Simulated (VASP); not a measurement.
# Li2S (Fm-3m) in VASP: notebook, part 2 of 2

VASP 6.6.1.

**3. Single point, LDA**

This run uses another cell than the first one, of 16.26 Å³/atom.

File INCAR:

```
SYSTEM = Li2S
ALGO = Normal
EDIFF = 1E-6
ENCUT = 750
GGA = CA
GGA_COMPAT = .False.
ISIF = 2
ISMEAR = -1
LASPH = .True.
LCHARG = .False.
LREAL = .False.
LWAVE = .False.
NBANDS = 13
NELM = 120
PREC = Accurate
SIGMA = 0.05
```

File KPOINTS:

```
k-points
0
Gamma
  7 7 7
  0 0 0
```

File POSCAR:

```
Li2S
1.0
    0.0000000000      2.9002886734      2.9002886734
    2.9002886734      0.0000000000      2.9002886734
    2.9002886734      2.9002886734      0.0000000000
S Li
1 2
Direct
    0.0000000000      0.0000000000      0.0000000000
    0.7500000000      0.7500000000      0.7500000000
    0.2500000000      0.2500000000      0.2500000000
```

Potentials or basis: VASP PAW LDA potentials, release 64 (S, Li_sv).

Run with:

```console
cat potpaw_LDA.64/S/POTCAR potpaw_LDA.64/Li_sv/POTCAR > POTCAR
mpirun -np 1 vasp_std > vasp.out
```

OUTCAR:

```text
SYSTEM = Li2S
   EDIFF = 1E-6
   ENCUT = 750
   GGA = CA
   ISIF = 2
   ISMEAR = -1
   LASPH = .True.
   LREAL = .False.
   NELM = 120
   PREC = Accurate

 ion  position               nearest neighbor table
   1  0.000  0.000  0.000-   2 2.51   2 2.51   2 2.51   3 2.51   3 2.51   3 2.51   3 2.51   2 2.51

   2  0.750  0.750  0.750-   1 2.51   1 2.51   1 2.51   1 2.51
   3  0.250  0.250  0.250-   1 2.51   1 2.51   1 2.51   1 2.51

  LATTYP: Found a face centered cubic cell.
 ALAT       =     5.8005773468

  Lattice vectors:

 A1 = (   0.0000000000,   2.9002886734,   2.9002886734)
 A2 = (   2.9002886734,   0.0000000000,   2.9002886734)
 A3 = (   2.9002886734,   2.9002886734,   0.0000000000)

Analysis of symmetry for initial positions (statically):
=====================================================================
 Subroutine PRICEL returns:
 Original cell was already a primitive cell.

 Routine SETGRP: Setting up the symmetry group for a
 face centered cubic supercell.

 Subroutine GETGRP returns: Found 48 space group operations
 (whereof 48 operations were pure point group operations)
 out of a pool of 48 trial point group operations.

The static configuration has the point symmetry O_h .

Analysis of symmetry for dynamics (positions and initial velocities):
=====================================================================
 Subroutine PRICEL returns:
 Original cell was already a primitive cell.

 Routine SETGRP: Setting up the symmetry group for a
 face centered cubic supercell.

 Subroutine GETGRP returns: Found 48 space group operations
 (whereof 48 operations were pure point group operations)
 out of a pool of 48 trial point group operations.

The dynamic configuration has the point symmetry O_h .

 Subroutine INISYM returns: Found 48 space group operations
 (whereof 48 operations are pure point group operations),
 and found     1 'primitive' translations

----------------------------------------------------------------------------------------

                                     Primitive cell

  volume of cell :      48.7926

  direct lattice vectors                    reciprocal lattice vectors
     0.000000000  2.900288673  2.900288673    -0.172396632  0.172396632  0.172396632
     2.900288673  0.000000000  2.900288673     0.172396632 -0.172396632  0.172396632
     2.900288673  2.900288673  0.000000000     0.172396632  0.172396632 -0.172396632

  length of vectors
     4.101627577  4.101627577  4.101627577     0.298599726  0.298599726  0.298599726

  position of ions in fractional coordinates (direct lattice)
     0.000000000  0.000000000  0.000000000
     0.750000000  0.750000000  0.750000000
     0.250000000  0.250000000  0.250000000

  ion indices of the primitive-cell ions
   primitive index   ion index
                 1           1
                 2           2
                 3           3

----------------------------------------------------------------------------------------

 KPOINTS: k-points

Automatic generation of k-mesh.
 Grid dimensions read from file:
 generate k-points for:    7    7    7

[... 38 lines left out ...]
 -0.428571  0.428571  0.142857     24.000000
 -0.285714  0.428571  0.142857     24.000000
   k-points           NKPTS =     20   k-points in BZ     NKDIM =     20   number of bands    NBANDS=     13
   number of dos      NEDOS =    301   number of ions     NIONS =      3
   total plane-waves  NPLWV =  64000
   dimension x,y,z NGX =    40 NGY =   40 NGZ =   40
   dimension x,y,z NGXF=    80 NGYF=   80 NGZF=   80
   ions per type =               1   2
   NGX,Y,Z   is equivalent  to a cutoff of  16.21, 16.21, 16.21 a.u.
   NGXF,Y,Z  is equivalent  to a cutoff of  32.43, 32.43, 32.43 a.u.
 SYSTEM =  Li2S
   PREC   = accura    normal or accurate (medium, high low for compatibility)
   ISTART =      0    job   : 0-new  1-cont  2-samecut
   ICHARG =      2    charge: 1-file 2-atom 10-const
   ISPIN  =      1    spin polarized calculation?
   LNONCOLLINEAR =      F non collinear calculations
   LSORBIT =      F    spin-orbit coupling
   LASPH  =      T    aspherical Exc in radial PAW
   ENCUT  =  750.0 eV  55.12 Ry    7.42 a.u.   9.16  9.16  9.16*2*pi/ulx,y,z
   NELM   =    120;   NELMIN=  2; NELMDL= -5     # of ELM steps
   EDIFF  = 0.1E-05   stopping-criterion for ELM
   LREAL  =      F    real-space projection
   EDIFFG = 0.1E-04   stopping-criterion for IOM
   NSW    =      0    number of steps for IOM
   IBRION =     -1    ionic relax: 0-MD 1-quasi-New 2-CG
   NFREE  =      0    steps in history (QN), initial steepest desc. (CG)
   ISIF   =      2    stress and relaxation
   ISYM   =      2    0-nonsym 1-usesym 2-fastsym
   POTIM  = 0.5000    time-step for ionic-motion
   TEBEG  =    0.0;   TEEND  =   0.0 temperature during run
   PSTRESS=    0.0 pullay stress
   NELECT =      12.0000    total number of electrons
   NUPDOWN=      -1.0000    fix difference up-down
   EMIN   =  10.00;   EMAX   =-10.00  energy-range for DOS
   EFERMI =   0.00;   METHOD = LEGACY
   ISMEAR =    -1;   SIGMA  =   0.05  broadening in eV -4-tet -1-fermi 0-gaus
   EFERMI_NEDOS =   21; number of points for ismear=-14 and -15
   IALGO  =     38    algorithm
   IMIX   =      4    mixing-type and parameters
     AMIX     =   0.40;   BMIX     =  1.00
     AMIX_MAG =   1.60;   BMIX_MAG =  1.00
  volume/ion in A,a.u.               =      16.26       109.76
  Fermi-wavevector in a.u.,A,eV,Ry     =   1.025693  1.938279 14.313954  1.052046
  Thomas-Fermi vector in A             =   2.159547
   LORBIT       =      0    0 simple, 1 ext, 2 COOP (PROOUT), +10 PAW based schemes
   GGA     = CA    functional components
   LHFCALC =     F    Hartree Fock is set to
   AEXX    =    0.0000 exact exchange contribution
   IVDW    =     0    specifies the selected vdW correction
   LEPSILON=     F    determine dielectric tensor
   LRPA    =     F    only Hartree local field effects (RPA)
 non-spin polarized calculation
  energy-cutoff  :      750.00
  volume of cell :       48.79
 maximum number of plane-waves:      2293
 NGX is ok and might be reduce to    40
   NGX = 19   NGY = 19   NGZ = 19

 number of electron      11.9999997 magnetization

 Free energy of the ion-electron system (eV)
  ---------------------------------------------------
  ext. energy  EPLUGINS =         0.00000000
  ---------------------------------------------------
  free energy    TOTEN  =       -12.92680443 eV

  energy without entropy =      -12.92680443  energy(sigma->0) =      -12.92680443

 E-fermi :   2.2281     XC(G=0):  -8.6215

 val. band max:        1.0596682712   @ k =   0.0000   0.0000   0.0000
 cond. band min:       4.3987769742   @ k =   0.4286   0.4286   0.0000
 fundamental gap:      3.3391087030
 Fermi energy:         2.2281309612

 k-point     1 :       0.0000    0.0000    0.0000
  band No.  band energies     occupation
      1     -42.2376      2.00000
      2     -42.1984      2.00000
      3      -9.7792      2.00000
      4       1.0597      2.00000
      5       1.0597      2.00000
      6       1.0597      2.00000
      7       4.8590      0.00000
      8       7.0515      0.00000
      9       7.0515      0.00000
     10       7.0515      0.00000
     11      12.0370      0.00000
     12      12.0370      0.00000
     13      12.9257      0.00000
[... 290 lines left out ...]
  band No.  band energies     occupation
      1     -42.2179      2.00000
      2     -42.2163      2.00000
      3      -9.2687      2.00000
      4      -0.9334      2.00000
      5      -0.7347      2.00000
      6      -0.2336      2.00000
      7       6.1112      0.00000
      8       8.1170      0.00000
      9       9.5127      0.00000
     10      10.0157      0.00000
     11      11.4635      0.00000
     12      11.7197      0.00000
     13      14.0867      0.00000

------------------------ aborting loop because EDIFF is reached ----------------------------------------

  FORCE on cell =-STRESS in cart. coord.  units (eV):
  Direction    XX          YY          ZZ          XY          YZ          ZX
  --------------------------------------------------------------------------------------
  -------------------------------------------------------------------------------------
  Total       -1.3862924     -1.3862924     -1.3862924     -0.0000000     -0.0000000      0.0000000
  in kB      -45.5209959    -45.5209959    -45.5209959     -0.0000000     -0.0000000      0.0000000
  external PRESSURE =     -45.5209959 kB  Pullay stress =       0.0000000 kB

 VOLUME and BASIS-vectors are now :
 -----------------------------------------------------------------------------
  energy-cutoff  :      750.00
  volume of cell :       48.79
      direct lattice vectors                 reciprocal lattice vectors
     0.000000000  2.900288673  2.900288673    -0.172396632  0.172396632  0.172396632
     2.900288673  0.000000000  2.900288673     0.172396632 -0.172396632  0.172396632
     2.900288673  2.900288673  0.000000000     0.172396632  0.172396632 -0.172396632

 POSITION                                       TOTAL-FORCE (eV/Angst)
 -----------------------------------------------------------------------------------
      0.00000      0.00000      0.00000         0.000000      0.000000     -0.000000
      4.35043      4.35043      4.35043        -0.000000      0.000000     -0.000000
      1.45014      1.45014      1.45014        -0.000000     -0.000000      0.000000
 -----------------------------------------------------------------------------------
    total drift:                                0.000000     -0.000000      0.000000

  FREE ENERGIE OF THE ION-ELECTRON SYSTEM (eV)
  ---------------------------------------------------
  free  energy   TOTEN  =       -12.9268044252 eV

  energy  without entropy=      -12.9268044252  energy(sigma->0) =      -12.92680443
```

Wall time 22 s (1 thread of Intel Xeon Platinum 8259CL at 2.50GHz (Skylake/Cascade Lake), shared host); peak memory 0.19 GiB.

Results:

| Quantity | Value |
| --- | --- |
| Free energy | -12.9268 eV |
| Pressure | -4.6 GPa |
| Band gap on the k mesh | 3.34 eV (least direct gap 3.80 eV) |

Levels at points of the mesh, in eV from the valence-band top:
| k point | band 3 | band 4 | band 5 | band 6 | band 7 | band 8 | band 9 | band 10 |
| --- | --- | --- | --- | --- | --- | --- | --- | --- |
| (0.00, 0.00, 0.00) | -10.84 | 0.00 | 0.00 | 0.00 | 3.80 | 5.99 | 5.99 | 5.99 |

Caveat: the cell stands under tension; an odd mesh through Γ misses points on the zone boundary, where band edges can lie.
